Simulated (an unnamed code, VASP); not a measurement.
# InHgH3 in VASP and in the unnamed code

```
In Hg H
1.0
     7.04425    0.00000    0.00000
    -3.52212    6.10050    0.00000
     0.00000    0.00000    5.53855
In Hg H
2 2 6
Direct
  0.00000 0.00000 0.50000
  0.00000 0.00000 0.00000
  0.33333 0.66667 0.75000
  0.66667 0.33333 0.25000
  0.12109 0.24218 0.25000
  0.87891 0.12109 0.75000
  0.87891 0.75782 0.75000
  0.12109 0.87891 0.25000
  0.75782 0.87891 0.25000
  0.24218 0.12109 0.75000
```

Alike in both runs: task relaxation of cell and atoms; functional PBE; k mesh 6 × 6 × 8; occupations gaussian, width 0.1 eV; no spin polarisation.

|  | VASP | unnamed code |
| --- | --- | --- |
| version | VASP 6.6.1 | unnamed code |
| potentials or method | VASP PAW PBE potentials, release 64 (In_d, Hg, H) | scalar-relativistic, plane waves, PAW |
| plane-wave cutoff (eV) | 600 | 420 |
| valence electrons in the cell | 56 | 72 |

|  | VASP | unnamed code | unnamed code less VASP |
| --- | --- | --- | --- |
| gap on the k mesh at the Fermi level, each at its own relaxed structure (eV) | none | none | - |
| relaxed volume (Å³/atom) | 23.81 | 24.33 | +0.523 |
| relaxed length of the cell vector where the two differ most in proportion (Å) | 7.111 | 7.187 | +0.0761 |

A gap of «none» marks a metal or a gap that the smearing closes. VASP's potentials hold 56 valence electrons a cell and the unnamed code's 72, so a difference there can come from the potentials and not from the codes.

Neither program's run includes spin-orbit coupling.

How long it took:

|  | VASP | unnamed code |
| --- | --- | --- |
| wall time | not given | 188 s |
| run on | 1 core | 1 thread |
| processor | Intel Xeon 8259CL | Arm Neoverse V1 |
| launch command | `mpirun -np 1 vasp_std > vasp.out` | `dft run input.yaml --threads 1 --pin off --max-ram 2560MiB --backend cpu --events-out ev --progress --plain --runs-dir out` |

Each run was timed once on a host shared with other jobs, which can slow it. The unnamed code's time covers its whole relaxation, of 8 steps. The unnamed code was a development build. These times show the scale of the cost.
